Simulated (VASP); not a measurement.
# IrO (F-43m) in VASP: a series of runs, part 2 of 2

VASP 6.6.1. Earlier steps stand in the parts before.

## 3. Single point, PBE, collinear spin

This run uses another cell than the first one, of 17.63 Å³/atom.

INCAR reads:

```
SYSTEM = IrO
ALGO     = Normal         ! electronic algorithm
EDIFF    = 1E-6           ! SCF threshold, eV
ENCUT    = 520            ! plane-wave cutoff, eV
GGA      = PE             ! functional
ISIF     = 2              ! what is computed and relaxed
ISMEAR   = 0              ! smearing method
ISPIN    = 2              ! spin polarisation
LASPH    = .True.         ! aspherical terms in the spheres
LCHARG   = .False.        ! write CHGCAR
LMAXMIX  = 4              ! l up to which the mixer works
LORBIT   = 11             ! projections on sites
LREAL    = .False.        ! projectors in reciprocal space
LWAVE    = .False.        ! write WAVECAR
MAGMOM   = 2.5 0          ! initial moments
NBANDS   = 18             ! bands
NELM     = 150            ! most SCF steps
PREC     = Accurate       ! precision mode
SIGMA    = 0.1            ! smearing width, eV
```

KPOINTS reads:

```
k-points
0
Gamma
  16 16 16
  0 0 0
```

POSCAR reads:

```
IrO
1.0
    0.0000000000      2.6026921985      2.6026921985
    2.6026921985      0.0000000000      2.6026921985
    2.6026921985      2.6026921985      0.0000000000
Ir O
1 1
Direct
    0.0000000000      0.0000000000      0.0000000000
    0.2500000000      0.2500000000      0.2500000000
```

Potentials or basis: VASP PAW PBE potentials, release 64 (Ir, O).

Run with:

```sh
$ cat potpaw_PBE.64/Ir/POTCAR potpaw_PBE.64/O/POTCAR > POTCAR
$ mpirun -np 1 vasp_std > vasp.out
```

OUTCAR:

```text
SYSTEM = IrO
   EDIFF = 1E-6
   ENCUT = 520
   GGA = PE
   ISIF = 2
   ISMEAR = 0
   ISPIN = 2
   LASPH = .True.
   LORBIT = 11
   LREAL = .False.
   NELM = 150
   PREC = Accurate

 ion  position               nearest neighbor table
   1  0.000  0.000  0.000-   2 2.25   2 2.25   2 2.25   2 2.25
   2  0.250  0.250  0.250-   1 2.25   1 2.25   1 2.25   1 2.25

  LATTYP: Found a face centered cubic cell.
 ALAT       =     5.2053843970

  Lattice vectors:

 A1 = (   0.0000000000,   2.6026921985,   2.6026921985)
 A2 = (   2.6026921985,   0.0000000000,   2.6026921985)
 A3 = (   2.6026921985,   2.6026921985,   0.0000000000)

Analysis of symmetry for initial positions (statically):
=====================================================================
 Subroutine PRICEL returns:
 Original cell was already a primitive cell.

 Routine SETGRP: Setting up the symmetry group for a
 face centered cubic supercell.

 Subroutine GETGRP returns: Found 24 space group operations
 (whereof 24 operations were pure point group operations)
 out of a pool of 48 trial point group operations.

The static configuration has the point symmetry T_d .

Analysis of symmetry for dynamics (positions and initial velocities):
=====================================================================
 Subroutine PRICEL returns:
 Original cell was already a primitive cell.

 Routine SETGRP: Setting up the symmetry group for a
 face centered cubic supercell.

 Subroutine GETGRP returns: Found 24 space group operations
 (whereof 24 operations were pure point group operations)
 out of a pool of 48 trial point group operations.

The dynamic configuration has the point symmetry T_d .

Analysis of structural, dynamic, and magnetic symmetry:
=====================================================================
 Subroutine PRICEL returns:
 Original cell was already a primitive cell.

 Routine SETGRP: Setting up the symmetry group for a
 face centered cubic supercell.

[... 139 lines left out ...]
 maximum number of plane-waves:       962
   NGX = 13   NGY = 13   NGZ = 13

 number of electron      15.0000000 magnetization       0.0008160

 number of electron      15.0000000 magnetization      -0.0005009

 Free energy of the ion-electron system (eV)
  ---------------------------------------------------
  ext. energy  EPLUGINS =         0.00000000
  ---------------------------------------------------
  free energy    TOTEN  =       -11.67921239 eV

  energy without entropy =      -11.66589570  energy(sigma->0) =      -11.67255404

 E-fermi :   3.1679     XC(G=0): -10.3420

 val. band max:        3.1675477846   @ k =   0.5000   0.4375   0.0625
 cond. band min:       3.1731606518   @ k =   0.4375   0.2500   0.1250
 fundamental gap:      0.0056128672
 Fermi energy:         3.1678735108

 spin component 1

 k-point     1 :       0.0000    0.0000    0.0000
  band No.  band energies     occupation
      1     -16.0868      1.00000
      2      -2.5832      1.00000
      3      -2.5832      1.00000
      4      -2.5832      1.00000
      5       1.3164      1.00000
      6       1.7699      1.00000
[... 493 lines left out ...]
     17      21.4510      0.00000
     18      22.6534      0.00000

 [... further k-points ...]

 spin component 2

 k-point     1 :       0.0000    0.0000    0.0000
  band No.  band energies     occupation
      1     -16.0870      1.00000
      2      -2.5834      1.00000
      3      -2.5834      1.00000
      4      -2.5834      1.00000
      5       1.3163      1.00000
      6       1.7696      1.00000
[... 493 lines left out ...]
     17      21.4509      0.00000
     18      22.6534      0.00000

 [... further k-points ...]
[... 5 lines left out ...]
  --------------------------------------------------------------------------------------
  -------------------------------------------------------------------------------------
  Total       -5.3673348     -5.3673348     -5.3673348      0.0000000     -0.0000000      0.0000000
  in kB     -243.8769997   -243.8769997   -243.8769997      0.0000000     -0.0000000      0.0000000
  external PRESSURE =    -243.8769997 kB  Pullay stress =       0.0000000 kB

 VOLUME and BASIS-vectors are now :
 -----------------------------------------------------------------------------
  energy-cutoff  :      520.00
  volume of cell :       35.26
      direct lattice vectors                 reciprocal lattice vectors
     0.000000000  2.602692199  2.602692199    -0.192108771  0.192108771  0.192108771
     2.602692199  0.000000000  2.602692199     0.192108771 -0.192108771  0.192108771
     2.602692199  2.602692199  0.000000000     0.192108771  0.192108771 -0.192108771

 POSITION                                       TOTAL-FORCE (eV/Angst)
 -----------------------------------------------------------------------------------
      0.00000      0.00000      0.00000         0.000000      0.000000      0.000000
      1.30135      1.30135      1.30135        -0.000000     -0.000000     -0.000000
 -----------------------------------------------------------------------------------
    total drift:                               -0.000000     -0.000000     -0.000000

  FREE ENERGIE OF THE ION-ELECTRON SYSTEM (eV)
  ---------------------------------------------------
  free  energy   TOTEN  =       -11.6792123888 eV

  energy  without entropy=      -11.6658957003  energy(sigma->0) =      -11.67255404

 total charge

# of ion       s       p       d       tot
------------------------------------------
    1        0.408   0.276   6.834   7.518
    2        1.602   3.177   0.000   4.779
--------------------------------------------------
tot          2.009   3.453   6.834  12.297

 magnetization (x)

# of ion       s       p       d       tot
------------------------------------------
    1       -0.000  -0.000  -0.000  -0.000
    2       -0.000  -0.000   0.000  -0.000
--------------------------------------------------
tot         -0.000  -0.000  -0.000  -0.000
```

OSZICAR:

```text
N       E                     dE             d eps       ncg     rms          rms(c)
DAV:   1     0.953486404890E+02    0.95349E+02   -0.65624E+03 10456   0.739E+02
DAV:   2    -0.824026825421E+01   -0.10359E+03   -0.86673E+02 10830   0.205E+02
DAV:   3    -0.130651808720E+02   -0.48249E+01   -0.46888E+01 13104   0.484E+01
DAV:   4    -0.131091215885E+02   -0.43941E-01   -0.43919E-01 12438   0.469E+00
DAV:   5    -0.131098568483E+02   -0.73526E-03   -0.73522E-03 12964   0.632E-01    0.126E+01
DAV:   6    -0.128765535673E+02    0.23330E+00   -0.12185E+01 14516   0.284E+01    0.141E+01
DAV:   7    -0.116458047594E+02    0.12307E+01   -0.33077E+00 14400   0.169E+01    0.527E+00
DAV:   8    -0.116557630786E+02   -0.99583E-02   -0.41387E-01 11066   0.428E+00    0.194E+00
DAV:   9    -0.116694581301E+02   -0.13695E-01   -0.20596E-02 11622   0.118E+00    0.832E-01
DAV:  10    -0.116711432939E+02   -0.16852E-02   -0.46005E-03 13034   0.608E-01    0.382E-01
DAV:  11    -0.116740649741E+02   -0.29217E-02   -0.11332E-03 12222   0.218E-01    0.348E-01
DAV:  12    -0.116769359023E+02   -0.28709E-02   -0.22861E-03 12332   0.308E-01    0.239E-01
DAV:  13    -0.116790523141E+02   -0.21164E-02   -0.44085E-03 12104   0.403E-01    0.687E-02
DAV:  14    -0.116791425422E+02   -0.90228E-04   -0.20615E-04 13272   0.100E-01    0.547E-02
DAV:  15    -0.116792127479E+02   -0.70206E-04   -0.21121E-04 12448   0.889E-02    0.171E-02
DAV:  16    -0.116792108765E+02    0.18714E-05   -0.10073E-05 13024   0.257E-02    0.620E-03
DAV:  17    -0.116792124620E+02   -0.15855E-05   -0.41364E-06 11186   0.129E-02    0.408E-03
DAV:  18    -0.116792123888E+02    0.73212E-07   -0.33942E-07  5712   0.392E-03
   1 F= -.11679212E+02 E0= -.11672554E+02  d E =-.133167E-01  mag=     0.0013
```

stdout:

```text
POSCAR found type information on POSCAR IrO
 POSCAR found :  2 types and       2 ions
 scaLAPACK will be used
 LDA part: xc-table for (Slater+PW92), standard interpolation
 POSCAR, INCAR and KPOINTS ok, starting setup
 FFT: planning ... GRIDC
 FFT: planning ... GRID_SOFT
 FFT: planning ... GRID
 WAVECAR not read
 entering main loop
```

It took 2.9 min on 1 thread of Intel Xeon Platinum 8259CL at 2.50GHz (Skylake/Cascade Lake), shared host; peak memory 0.28 GiB.

What came out:

```
Free energy                                           : -11.6792 eV
Pressure                                              : -24.4 GPa
Net moment                                            : 0.00 μB per cell
Valence electrons inside the program's atomic spheres : Ir 7.52; O 4.78
```

Levels at points of the mesh, in eV from the Fermi level:
Spin up:
| k point | band 5 | band 6 | band 7 | band 8 | band 9 | band 10 |
| --- | --- | --- | --- | --- | --- | --- |
| (0.00, 0.00, 0.00) | -1.85 | -1.40 | -1.40 | 1.19 | 1.19 | 1.19 |
| (0.50, 0.00, 0.00) | -1.39 | -1.18 | -1.18 | 0.44 | 0.44 | 2.87 |
| (0.50, 0.50, 0.00) | -2.08 | -1.09 | -0.89 | -0.21 | -0.21 | 5.18 |
Spin down:
```csv
k point,band 3,band 4,band 5,band 6,band 7,band 8,band 9,band 10,band 11,band 12
"(0.00, 0.00, 0.00)",-5.75,-5.75,-1.85,-1.40,-1.40,1.19,1.19,1.19,11.94,11.94
"(0.50, 0.00, 0.00)",-5.41,-5.41,-1.39,-1.18,-1.18,0.43,0.43,2.87,5.11,12.21
"(0.50, 0.50, 0.00)",-4.84,-4.84,-2.08,-1.09,-0.89,-0.22,-0.22,5.18,5.26,10.68
```

Caveat: the cell stands under tension; spin-orbit coupling is left out, which moves the levels of the heavy elements.
